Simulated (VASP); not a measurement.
# GaSb (P-1) in VASP: further runs

The runs below take GaSb through single point, with PBEsol+D3(BJ).

Everything below comes from runs of VASP 6.6.1. Logs are shortened: lines on timing, memory, paths and dates and some standing lists are left out, and cuts for length are marked.

## 1. The cell of the first run

The typed cell holds 2 atoms: a = 4.244 Å, b = 4.289 Å, c = 4.294 Å, α = 137.48°, β = 102.38°, γ = 94.58°.

## 2. Single point, PBEsol+D3(BJ)

INCAR reads:

```
  ALGO = Normal
  EDIFF = 1E-6
  ENCUT = 520
  GGA = PS
  ISIF = 2
  ISMEAR = 0
  IVDW = 12
  LASPH = True
  LCHARG = False
  LREAL = False
  LWAVE = False
  NBANDS = 16
  NELM = 80
  PREC = Accurate
  SIGMA = 0.05
```

KPOINTS reads:

```
k-points
0
Gamma
  8 8 8
```

POSCAR reads:

```
GaSb
1.0
   -1.6394246500      2.6549388500      2.8765235000
    1.5526253500     -2.7417381500      2.9100965000
    1.5591746500      2.6950611500     -2.9567735000
Ga Sb
1 1
Direct
    0.0000000000      0.0000000000      0.0000000000
    0.5000000000      0.5000000000      0.0000000000
```

Potentials or basis: VASP PAW PBE potentials, release 64 (Ga_d, Sb).

Command:

```bash
$ cat potpaw_PBE.64/Ga_d/POTCAR potpaw_PBE.64/Sb/POTCAR > POTCAR
$ mpirun -np 1 vasp_std > vasp.out
```

OUTCAR:

```text
EDIFF = 1E-6
   ENCUT = 520
   GGA = PS
   ISIF = 2
   ISMEAR = 0
   IVDW = 12
   LASPH = True
   LREAL = False
   NELM = 80
   PREC = Accurate
 IVDW          = 12

 ion  position               nearest neighbor table
   1  0.000  0.000  0.000-   2 2.89   2 2.89   2 3.05   2 3.05   2 3.14   2 3.14
   2  0.500  0.500  0.000-   1 2.89   1 2.89   1 3.05   1 3.05   1 3.14   1 3.14

  LATTYP: Found a triclinic cell.
 ALAT       =     4.2891065736
 B/A-ratio  =     1.2476266380
 C/A-ratio  =     0.7256756210
 COS(alpha) =     0.0297616073
 COS(beta)  =     0.3613226422
 COS(gamma) =     0.6546928107

  Lattice vectors:

 A1 = (   1.5526253500,  -2.7417381500,   2.9100965000)
 A2 = (   0.0802500000,  -5.3500000000,   0.0802500000)
 A3 = (   3.1118000000,  -0.0466770000,  -0.0466770000)

Analysis of symmetry for initial positions (statically):
=====================================================================
 Subroutine PRICEL returns:
 Original cell was already a primitive cell.

 Routine SETGRP: Setting up the symmetry group for a
 triclinic supercell.

 Subroutine GETGRP returns: Found  2 space group operations
 (whereof  2 operations were pure point group operations)
 out of a pool of  2 trial point group operations.

The static configuration has the point symmetry S_2 .

Analysis of symmetry for dynamics (positions and initial velocities):
=====================================================================
 Subroutine PRICEL returns:
 Original cell was already a primitive cell.

 Routine SETGRP: Setting up the symmetry group for a
 triclinic supercell.

 Subroutine GETGRP returns: Found  2 space group operations
 (whereof  2 operations were pure point group operations)
 out of a pool of  2 trial point group operations.

The dynamic configuration has the point symmetry S_2 .

 Subroutine INISYM returns: Found  2 space group operations
 (whereof  2 operations are pure point group operations),
 and found     1 'primitive' translations

----------------------------------------------------------------------------------------

                                     Primitive cell

  volume of cell :      48.1354

  direct lattice vectors                    reciprocal lattice vectors
[... 81 lines left out ...]
   ISPIN  =      1    spin polarized calculation?
   LNONCOLLINEAR =      F non collinear calculations
   LSORBIT =      F    spin-orbit coupling
   LASPH  =      T    aspherical Exc in radial PAW
   ENCUT  =  520.0 eV  38.22 Ry    6.18 a.u.   7.89  7.97  7.98*2*pi/ulx,y,z
   NELM   =     80;   NELMIN=  2; NELMDL= -5     # of ELM steps
   EDIFF  = 0.1E-05   stopping-criterion for ELM
   LREAL  =      F    real-space projection
   EDIFFG = 0.1E-04   stopping-criterion for IOM
   NSW    =      0    number of steps for IOM
   IBRION =     -1    ionic relax: 0-MD 1-quasi-New 2-CG
   NFREE  =      0    steps in history (QN), initial steepest desc. (CG)
   ISIF   =      2    stress and relaxation
   ISYM   =      2    0-nonsym 1-usesym 2-fastsym
   POTIM  = 0.5000    time-step for ionic-motion
   TEBEG  =    0.0;   TEEND  =   0.0 temperature during run
   PSTRESS=    0.0 pullay stress
   NELECT =      18.0000    total number of electrons
   NUPDOWN=      -1.0000    fix difference up-down
   EMIN   =  10.00;   EMAX   =-10.00  energy-range for DOS
   EFERMI =   0.00;   METHOD = LEGACY
   ISMEAR =     0;   SIGMA  =   0.05  broadening in eV -4-tet -1-fermi 0-gaus
   EFERMI_NEDOS =   21; number of points for ismear=-14 and -15
   IALGO  =     38    algorithm
   IMIX   =      4    mixing-type and parameters
     AMIX     =   0.40;   BMIX     =  1.00
     AMIX_MAG =   1.60;   BMIX_MAG =  1.00
  volume/ion in A,a.u.               =      24.07       162.42
  Fermi-wavevector in a.u.,A,eV,Ry     =   1.179445  2.228827 18.926926  1.391090
  Thomas-Fermi vector in A             =   2.315755
   LORBIT       =      0    0 simple, 1 ext, 2 COOP (PROOUT), +10 PAW based schemes
   GGA     = PS    functional components
   LHFCALC =     F    Hartree Fock is set to
   AEXX    =    0.0000 exact exchange contribution
   IVDW    =    12    specifies the selected vdW correction
   LEPSILON=     F    determine dielectric tensor
   LRPA    =     F    only Hartree local field effects (RPA)
 non-spin polarized calculation
 Gauss-broadening in eV      SIGMA  =   0.05
  energy-cutoff  :      520.00
  volume of cell :       48.14
 maximum number of plane-waves:      1314
   NGX = 15   NGY = 15   NGZ = 15

 number of electron      17.9999999 magnetization

 Free energy of the ion-electron system (eV)
  ---------------------------------------------------
  ext. energy  EPLUGINS =         0.00000000
  ---------------------------------------------------
  free energy    TOTEN  =        -7.84256413 eV

  energy without entropy =       -7.84124028  energy(sigma->0) =       -7.84190221

 E-fermi :   6.3578     XC(G=0): -10.3796

 val. band max:        6.3537192494   @ k =   0.2500   0.2500   0.5000
 cond. band min:       6.3698044925   @ k =  -0.3750  -0.1250   0.2500
 fundamental gap:      0.0160852431
 Fermi energy:         6.3578022290

 k-point     1 :       0.0000    0.0000    0.0000
  band No.  band energies     occupation
      1      -8.4490      2.00000
      2      -8.3589      2.00000
      3      -8.3564      2.00000
      4      -8.3347      2.00000
      5      -8.3062      2.00000
      6      -5.5444      2.00000
[... 433 lines left out ...]
      3      -8.3619      2.00000
      4      -8.3318      2.00000
      5      -8.3107      2.00000
      6      -1.9698      2.00000
[... 8 lines left out ...]
     15      15.3805      0.00000
     16      16.2953      0.00000

 [... further k-points ...]

------------------------ aborting loop because EDIFF is reached ----------------------------------------

 Edisp (eV)   -0.76289

 E8    (eV) :    -0.5249

  FORCE on cell =-STRESS in cart. coord.  units (eV):
  Direction    XX          YY          ZZ          XY          YZ          ZX
  --------------------------------------------------------------------------------------
  -------------------------------------------------------------------------------------
  Total      -0.94457    -2.17231    -2.08445     0.11344     0.26750     0.20453
  in kB     -31.43983   -72.30507   -69.38050     3.77576     8.90375     6.80790
  external pressure =      -57.71 kB  Pullay stress =        0.00 kB

 VOLUME and BASIS-vectors are now :
 -----------------------------------------------------------------------------
  energy-cutoff  :      520.00
  volume of cell :       48.14
      direct lattice vectors                 reciprocal lattice vectors
    -1.639424650  2.654938850  2.876523500     0.005480600  0.189634184  0.175739175
     1.552625350 -2.741738150  2.910096500     0.324137158  0.007528869  0.177787444
     1.559174650  2.695061150 -2.956773500     0.324352030  0.191897324  0.007743740

 POSITION                                       TOTAL-FORCE (eV/Angst)
 -----------------------------------------------------------------------------------
      0.00000      0.00000      0.00000         0.000000      0.000000      0.000000
     -0.04340     -0.04340      2.89331         0.000000      0.000000      0.000000
 -----------------------------------------------------------------------------------
    total drift:                               -0.000000      0.000000      0.000000

  FREE ENERGIE OF THE ION-ELECTRON SYSTEM (eV)
  ---------------------------------------------------
  free  energy   TOTEN  =        -8.6054569276 eV

  energy  without entropy=       -8.6041330767  energy(sigma->0) =       -8.60479500
```

OSZICAR:

```text
N       E                     dE             d eps       ncg     rms          rms(c)
DAV:   1     0.778747794304E+02    0.77875E+02   -0.85923E+03  8488   0.146E+03
DAV:   2    -0.208044798404E+01   -0.79955E+02   -0.77070E+02  9936   0.302E+02
DAV:   3    -0.778276950348E+01   -0.57023E+01   -0.56775E+01  9960   0.617E+01
DAV:   4    -0.787568278225E+01   -0.92913E-01   -0.92897E-01 10424   0.869E+00
DAV:   5    -0.787780303188E+01   -0.21202E-02   -0.21202E-02 10440   0.118E+00    0.227E+00
DAV:   6    -0.784898394925E+01    0.28819E-01   -0.57737E-02 11088   0.398E+00    0.125E+00
DAV:   7    -0.784307526225E+01    0.59087E-02   -0.10547E-02 12672   0.121E+00    0.298E-01
DAV:   8    -0.784257347090E+01    0.50179E-03   -0.11285E-03 11160   0.421E-01    0.319E-02
DAV:   9    -0.784256404536E+01    0.94255E-05   -0.69034E-05  9760   0.743E-02    0.165E-02
DAV:  10    -0.784256413271E+01   -0.87356E-07   -0.45226E-06 11232   0.179E-02
   1 F= -.86054569E+01 E0= -.86047950E+01  d E =-.132385E-02
```

stdout:

```text
POSCAR found type information on POSCAR GaSb
 POSCAR found :  2 types and       2 ions
 scaLAPACK will be used
 -----------------------------------------------------------------------------
|                                                                             |
|                                                                             |
|     You enforced a specific xc type in the INCAR file but a different       |
|     I HOPE YOU KNOW WHAT YOU ARE DOING!                                     |
|                                                                             |
 -----------------------------------------------------------------------------

 LDA part: xc-table for (Slater+PW92), standard interpolation
 POSCAR, INCAR and KPOINTS ok, starting setup
 FFT: planning ... GRIDC
 FFT: planning ... GRID_SOFT
 FFT: planning ... GRID
 WAVECAR not read
 entering main loop
```

Run time: 49 s. Hardware: 1 thread of Intel Xeon 6975P-C (Granite Rapids), shared host; peak memory 0.35 GiB.

Results:

* Free energy: -8.6055 eV
* Pressure: -5.8 GPa
* Band gap on the k mesh: zero (band 9 reaches 8.33 eV, above the bottom of band 10 at 4.03 eV)
* Dispersion energy per atom: -0.381 eV

Caveat: the PAW data sets were made with another functional, which shifts forces and pressure a little; spin-orbit coupling is left out, which moves the levels of the heavy elements; pairwise dispersion overbinds metals, which lowers pressure and volume.

## 3. Single point, PBEsol+D3(BJ)

INCAR reads:

```
PREC = Accurate
ENCUT = 520
EDIFF = 1E-6
ISMEAR = 0
SIGMA = 0.05
LREAL = False
LASPH = True
NELM = 100
ALGO = Normal
ISIF = 2
LWAVE = False
LCHARG = True
GGA = PS
IVDW = 12
LELF = True
LVHAR = True
NBANDS = 16
```

KPOINTS reads:

```
Automatic mesh
0
Gamma
  8 8 8
```

POSCAR reads:

```
GaSb
1.0
   -1.4723753500      2.6950611500      2.9100965000
    1.5591746500     -2.6082618500      2.8765235000
    1.5526253500      2.6549388500     -2.8298465000
Ga Sb
1 1
Direct
    0.0000000000      0.0000000000      0.0000000000
    0.5000000000      0.5000000000      0.0000000000
```

Potentials or basis: VASP PAW PBE potentials, release 64 (Ga_d, Sb).

Command:

```bash
$ cat potpaw_PBE.64/Ga_d/POTCAR potpaw_PBE.64/Sb/POTCAR > POTCAR
$ mpirun -np 1 vasp_std > vasp.out
```

Wall time 52 s (1 thread of Intel Xeon 6975P-C (Granite Rapids), shared host); peak memory 0.35 GiB.

It converged, with:

```
Free energy                : -8.6066 eV
Pressure                   : -5.8 GPa
Band gap on the k mesh     : zero (band 9 reaches 8.34 eV, above the bottom of band 10 at 4.08 eV)
Dispersion energy per atom : -0.381 eV
```

Stress tensor (GPa, compression positive):
```
-3.17 -0.51 -0.54
-0.51 -7.13 -0.74
-0.54 -0.74 -7.07
```

Levels at points of the mesh, in eV from the Fermi level:
```tsv
k point	band 7	band 8	band 9	band 10	band 11	band 12
(0.00, 0.00, 0.00)	-3.17	-2.17	-1.56	3.41	5.40	6.19
(0.50, 0.00, 0.00)	-8.05	0.00	1.70	2.31	2.81	4.94
(0.00, 0.50, 0.00)	-6.06	-1.84	-0.34	-0.10	1.25	3.11
(0.50, 0.50, 0.00)	-4.92	-3.12	-2.23	-1.60	3.28	3.55
(0.00, 0.00, 0.50)	-5.01	-2.79	-1.97	-1.51	3.42	4.26
(0.50, 0.00, 0.50)	-5.86	-2.10	-0.56	-0.25	1.11	2.69
(0.00, 0.50, 0.50)	-7.93	-0.28	1.33	1.88	2.43	4.79
(0.50, 0.50, 0.50)	-5.88	-5.06	-4.75	3.36	7.17	9.57
```

Caveat: the PAW data sets were made with another functional, which shifts forces and pressure a little; spin-orbit coupling is left out, which moves the levels of the heavy elements; pairwise dispersion overbinds metals, which lowers pressure and volume.
